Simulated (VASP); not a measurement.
# Ga2PN (C2/m) in VASP: single point with PBE

Aim: the single point of Ga2PN with PBE.

Program: VASP 6.6.1. These are calculated values, not measurements. Logs are shortened: lines on timing, memory, paths and dates and some standing lists are left out, and cuts for length are marked.

## 1. The cell of the first run

It takes space group C2/m (No. 12, monoclinic). The conventional cell has a = 5.627 Å, b = 3.231 Å, c = 6.198 Å, α = 90.00°, β = 109.00°, γ = 90.00°. Ga (site symmetry m) has 3 N at 2.21 to 2.27 Å and 3 P at 2.53 to 2.56 Å and 3 Ga at 3.01 to 3.09 Å within 3.1 Å. P (site symmetry 2/m) has 6 Ga at 2.53 to 2.56 Å and 6 P at 3.23 to 3.24 Å within 3.3 Å. N (site symmetry 2/m) has 6 Ga at 2.21 to 2.27 Å within 2.9 Å.

The cell was generated, and may not be a known phase.

## 2. Single point, PBE

Input file INCAR:

```
  PREC = Accurate
  ENCUT = 600
  EDIFF = 1E-6
  ISMEAR = 0
  SIGMA = 0.15
  LREAL = F
  LASPH = T
  NELM = 120
  ALGO = Normal
  ISIF = 2
  LWAVE = F
  LCHARG = F
  GGA = PE
  NBANDS = 26
  GGA_COMPAT = F
```

Input file KPOINTS:

```
Automatic mesh
0
Gamma
  5 5 3
```

Input file POSCAR:

```
Ga2PN
1.0
    2.8036377556     -1.6155631965     -0.2382521589
    2.8036377556      1.6155631965     -0.2382521589
   -3.1003887467      0.0000000000      6.1451292830
Ga P N
2 1 1
Direct
    0.5262582184      0.5262582184      0.2931808438
    0.4737417816      0.4737417816      0.7068191562
    0.0000000000      0.0000000000      0.0000000000
    0.0000000000      0.0000000000      0.5000000000
```

Potentials or basis: VASP PAW PBE potentials, release 64 (Ga_d, P, N).

The run is started by

```
$ cat potpaw_PBE.64/Ga_d/POTCAR potpaw_PBE.64/P/POTCAR potpaw_PBE.64/N/POTCAR > POTCAR
$ mpirun -np 1 vasp_std > vasp.out
```

OUTCAR:

```text
PREC = Accurate
   ENCUT = 600
   EDIFF = 1E-6
   ISMEAR = 0
   LREAL = F
   LASPH = T
   NELM = 120
   ISIF = 2
   GGA = PE

 ion  position               nearest neighbor table
   1  0.526  0.526  0.293-   4 2.21   4 2.21   4 2.27   3 2.53   3 2.53   3 2.56
   2  0.474  0.474  0.707-   4 2.21   4 2.21   4 2.27   3 2.53   3 2.53   3 2.56
   3  0.000  0.000  0.000-   1 2.53   1 2.53   2 2.53   2 2.53   1 2.56   2 2.56
   4  0.000  0.000  0.500-   1 2.21   1 2.21   2 2.21   2 2.21   1 2.27   2 2.27

  Warning from LATTYP: Got some problem with cell dimensions!
  Tried to take original basis but could not verify dimensions!
  LATTYP: Found a base centered monoclinic cell.
 ALAT       =     5.6274856751
 B/A-ratio  =     0.5741687460
 C/A-ratio  =     1.1014170430
 COS(beta)  =    -0.3255611515

  Lattice vectors:

 A1 = (  -2.8036377556,   1.6155631965,   0.2382521589)
 A2 = (  -2.8036377556,  -1.6155631965,   0.2382521589)
 A3 = (   2.5068867645,   0.0000000000,   5.6686249652)

Analysis of symmetry for initial positions (statically):
=====================================================================
 Subroutine PRICEL returns:
 Original cell was already a primitive cell.

 Routine SETGRP: Setting up the symmetry group for a
 base centered monoclinic supercell.

 Subroutine GETGRP returns: Found  4 space group operations
 (whereof  4 operations were pure point group operations)
 out of a pool of  4 trial point group operations.

The static configuration has the point symmetry C_2h.

Analysis of symmetry for dynamics (positions and initial velocities):
=====================================================================
 Subroutine PRICEL returns:
 Original cell was already a primitive cell.

 Routine SETGRP: Setting up the symmetry group for a
 base centered monoclinic supercell.

 Subroutine GETGRP returns: Found  4 space group operations
 (whereof  4 operations were pure point group operations)
 out of a pool of  4 trial point group operations.

The dynamic configuration has the point symmetry C_2h.

 Subroutine INISYM returns: Found  4 space group operations
 (whereof  4 operations are pure point group operations),
 and found     1 'primitive' translations

----------------------------------------------------------------------------------------

                                     Primitive cell

  volume of cell :      53.2814

  direct lattice vectors                    reciprocal lattice vectors
     2.803637756 -1.615563196 -0.238252159     0.186328489 -0.309489595  0.094007908
     2.803637756  1.615563196 -0.238252159     0.186328489  0.309489595  0.094007908
    -3.100388747  0.000000000  6.145129283     0.014448244  0.000000000  0.170020048

  length of vectors
     3.244563637  3.244563637  6.882951713     0.373282202  0.373282202  0.170632847

  position of ions in fractional coordinates (direct lattice)
     0.526258218  0.526258218  0.293180844
     0.473741782  0.473741782  0.706819156
     0.000000000  0.000000000  0.000000000
     0.000000000  0.000000000  0.500000000

  ion indices of the primitive-cell ions
   primitive index   ion index
                 1           1
                 2           2
                 3           3
                 4           4

----------------------------------------------------------------------------------------

 KPOINTS: Automatic mesh

Automatic generation of k-mesh.
 Grid dimensions read from file:
 generate k-points for:    5    5    3

 Generating k-lattice:

  Cartesian coordinates                     Fractional coordinates (reciprocal lattice)
     0.037265698 -0.061897919  0.018801582     0.200000000  0.000000000  0.000000000
     0.037265698  0.061897919  0.018801582     0.000000000  0.200000000  0.000000000
     0.004816081  0.000000000  0.056673349     0.000000000  0.000000000  0.333333333

  Length of vectors
     0.074656440  0.074656440  0.056877616

  Shift w.r.t. Gamma in fractional coordinates (k-lattice)
     0.000000000  0.000000000  0.000000000

 Subroutine IBZKPT returns following result:
 ===========================================

 Found     24 irreducible k-points:

 Following reciprocal coordinates:
            Coordinates               Weight
  0.000000  0.000000  0.000000      1.000000
  0.200000 -0.000000 -0.000000      4.000000
  0.400000  0.000000 -0.000000      4.000000
  0.200000  0.200000 -0.000000      2.000000
  0.400000  0.200000 -0.000000      4.000000
 -0.400000  0.200000  0.000000      4.000000
[... 16 lines left out ...]
 -0.200000 -0.400000  0.333333      4.000000
 -0.200000 -0.200000  0.333333      2.000000
   k-points           NKPTS =     24   k-points in BZ     NKDIM =     24   number of bands    NBANDS=     26
   number of dos      NEDOS =    301   number of ions     NIONS =      4
   total plane-waves  NPLWV =  43904
   dimension x,y,z NGX =    28 NGY =   28 NGZ =   56
   dimension x,y,z NGXF=    56 NGYF=   56 NGZF=  112
   ions per type =               2   1   1
   NGX,Y,Z   is equivalent  to a cutoff of  14.35, 14.35, 13.53 a.u.
   NGXF,Y,Z  is equivalent  to a cutoff of  28.69, 28.69, 27.05 a.u.
 SYSTEM =  unknown system
   PREC   = accura    normal or accurate (medium, high low for compatibility)
   ISTART =      0    job   : 0-new  1-cont  2-samecut
   ICHARG =      2    charge: 1-file 2-atom 10-const
   ISPIN  =      1    spin polarized calculation?
   LNONCOLLINEAR =      F non collinear calculations
   LSORBIT =      F    spin-orbit coupling
   LASPH  =      T    aspherical Exc in radial PAW
   ENCUT  =  600.0 eV  44.10 Ry    6.64 a.u.   6.48  6.48 13.75*2*pi/ulx,y,z
   NELM   =    120;   NELMIN=  2; NELMDL= -5     # of ELM steps
   EDIFF  = 0.1E-05   stopping-criterion for ELM
   LREAL  =      F    real-space projection
   EDIFFG = 0.1E-04   stopping-criterion for IOM
   NSW    =      0    number of steps for IOM
   IBRION =     -1    ionic relax: 0-MD 1-quasi-New 2-CG
   NFREE  =      0    steps in history (QN), initial steepest desc. (CG)
   ISIF   =      2    stress and relaxation
   ISYM   =      2    0-nonsym 1-usesym 2-fastsym
   POTIM  = 0.5000    time-step for ionic-motion
   TEBEG  =    0.0;   TEEND  =   0.0 temperature during run
   PSTRESS=    0.0 pullay stress
   NELECT =      36.0000    total number of electrons
   NUPDOWN=      -1.0000    fix difference up-down
   EMIN   =  10.00;   EMAX   =-10.00  energy-range for DOS
   EFERMI =   0.00;   METHOD = LEGACY
   ISMEAR =     0;   SIGMA  =   0.15  broadening in eV -4-tet -1-fermi 0-gaus
   EFERMI_NEDOS =   21; number of points for ismear=-14 and -15
   IALGO  =     38    algorithm
   IMIX   =      4    mixing-type and parameters
     AMIX     =   0.40;   BMIX     =  1.00
     AMIX_MAG =   1.60;   BMIX_MAG =  1.00
  volume/ion in A,a.u.               =      13.32        89.89
  Fermi-wavevector in a.u.,A,eV,Ry     =   1.436538  2.714663 28.077543  2.063641
  Thomas-Fermi vector in A             =   2.555715
   LORBIT       =      0    0 simple, 1 ext, 2 COOP (PROOUT), +10 PAW based schemes
   GGA     = PE    functional components
   LHFCALC =     F    Hartree Fock is set to
   AEXX    =    0.0000 exact exchange contribution
   IVDW    =     0    specifies the selected vdW correction
   LEPSILON=     F    determine dielectric tensor
   LRPA    =     F    only Hartree local field effects (RPA)
 non-spin polarized calculation
 Gauss-broadening in eV      SIGMA  =   0.15
  energy-cutoff  :      600.00
  volume of cell :       53.28
 maximum number of plane-waves:      1799
 NGX is ok and might be reduce to    28
   NGX = 13   NGY = 13   NGZ = 27

 number of electron      35.9999999 magnetization

 Free energy of the ion-electron system (eV)
  ---------------------------------------------------
  ext. energy  EPLUGINS =         0.00000000
  ---------------------------------------------------
  free energy    TOTEN  =       -18.82918197 eV

  energy without entropy =      -18.82128529  energy(sigma->0) =      -18.82523363

 E-fermi :   7.8093     XC(G=0): -11.7752

 val. band max:        7.6784607179   @ k =   0.4000   0.4000  -0.0000
 cond. band min:       7.8780236471   @ k =  -0.4000  -0.0000   0.3333
 fundamental gap:      0.1995629293
 Fermi energy:         7.8093165666

 k-point     1 :       0.0000    0.0000    0.0000
  band No.  band energies     occupation
      1      -8.7070      2.00000
      2      -7.5380      2.00000
      3      -7.5358      2.00000
      4      -7.5097      2.00000
      5      -7.4706      2.00000
      6      -7.4627      2.00000
[... 18 lines left out ...]
     25      17.0136      0.00000
     26      17.0394      0.00000

 k-point     2 :       0.2000   -0.0000   -0.0000
  band No.  band energies     occupation
      1      -8.4387      2.00000
      2      -7.5147      2.00000
      3      -7.4983      2.00000
      4      -7.4905      2.00000
      5      -7.4748      2.00000
      6      -7.4463      2.00000
[... 18 lines left out ...]
     25      15.7481      0.00000
     26      16.0342      0.00000

 k-point     3 :       0.4000    0.0000   -0.0000
  band No.  band energies     occupation
      1      -8.3678      2.00000
      2      -7.5423      2.00000
      3      -7.5312      2.00000
      4      -7.5197      2.00000
      5      -7.5082      2.00000
      6      -7.3863      2.00000
[... 18 lines left out ...]
     25      16.4719      0.00000
     26      17.6336      0.00000

 k-point     4 :       0.2000    0.2000   -0.0000
  band No.  band energies     occupation
      1      -8.4371      2.00000
      2      -7.5356      2.00000
      3      -7.5092      2.00000
      4      -7.4950      2.00000
      5      -7.4496      2.00000
      6      -7.4386      2.00000
[... 18 lines left out ...]
     25      16.5544      0.00000
     26      17.2811      0.00000
[... 496 lines left out ...]
      1      -8.3455      2.00000
      2      -7.5934      2.00000
      3      -7.5229      2.00000
      4      -7.5055      2.00000
      5      -7.4876      2.00000
      6      -7.3942      2.00000
[... 18 lines left out ...]
     25      16.3370      0.00000
     26      16.7352      0.00000

 k-point    23 :      -0.2000   -0.4000    0.3333
  band No.  band energies     occupation
      1      -8.3365      2.00000
      2      -7.5429      2.00000
      3      -7.4919      2.00000
      4      -7.4856      2.00000
      5      -7.4677      2.00000
      6      -7.4569      2.00000
[... 18 lines left out ...]
     25      15.7192      0.00000
     26      16.3718      0.00000

 k-point    24 :      -0.2000   -0.2000    0.3333
  band No.  band energies     occupation
      1      -8.4473      2.00000
      2      -7.5088      2.00000
      3      -7.5050      2.00000
      4      -7.4982      2.00000
      5      -7.4618      2.00000
      6      -7.4420      2.00000
[... 18 lines left out ...]
     25      16.0775      0.00000
     26      16.0991      0.00000

------------------------ aborting loop because EDIFF is reached ----------------------------------------

  FORCE on cell =-STRESS in cart. coord.  units (eV):
  Direction    XX          YY          ZZ          XY          YZ          ZX
  --------------------------------------------------------------------------------------
  -------------------------------------------------------------------------------------
  Total        0.0336943      0.0820344      0.1546084      0.0000000      0.0000000     -0.1427358
  in kB        1.0131922      2.4667815      4.6490907      0.0000000      0.0000000     -4.2920805
  external PRESSURE =       2.7096881 kB  Pullay stress =       0.0000000 kB

 VOLUME and BASIS-vectors are now :
 -----------------------------------------------------------------------------
  energy-cutoff  :      600.00
  volume of cell :       53.28
      direct lattice vectors                 reciprocal lattice vectors
     2.803637756 -1.615563196 -0.238252159     0.186328489 -0.309489595  0.094007908
     2.803637756  1.615563196 -0.238252159     0.186328489  0.309489595  0.094007908
    -3.100388747  0.000000000  6.145129283     0.014448244  0.000000000  0.170020048

 POSITION                                       TOTAL-FORCE (eV/Angst)
 -----------------------------------------------------------------------------------
      2.04190      0.00000      1.55087         0.024984      0.000000     -0.028716
      0.46499      0.00000      4.11776        -0.024984      0.000000      0.028716
      0.00000      0.00000      0.00000        -0.000000      0.000000      0.000000
     -1.55019      0.00000      3.07256        -0.000000     -0.000000      0.000000
 -----------------------------------------------------------------------------------
    total drift:                                0.000000     -0.000000     -0.000000

  FREE ENERGIE OF THE ION-ELECTRON SYSTEM (eV)
  ---------------------------------------------------
  free  energy   TOTEN  =       -18.8291819679 eV

  energy  without entropy=      -18.8212852850  energy(sigma->0) =      -18.82523363
```

Run time: 28 s. Hardware: 1 thread of Intel Xeon 8481C, shared host; peak memory 0.21 GiB.

What came out:

```
Free energy            : -18.8292 eV
Pressure               : 0.3 GPa
Largest force          : 0.038 eV/Å
Band gap on the k mesh : zero (bands 18 and 19 overlap by 2.26 eV)
```

Forces on the atoms (eV/Å):
```
Ga   0.025  0.000 -0.029
Ga  -0.025  0.000  0.029
P    0.000  0.000  0.000
N    0.000  0.000  0.000
```

Caveat: the k points lie up to 0.47 Å⁻¹ apart, too coarse for converged energies and pressures of a metal.

The gap in the log of VASP goes by the Fermi energy; the results here count the filled bands.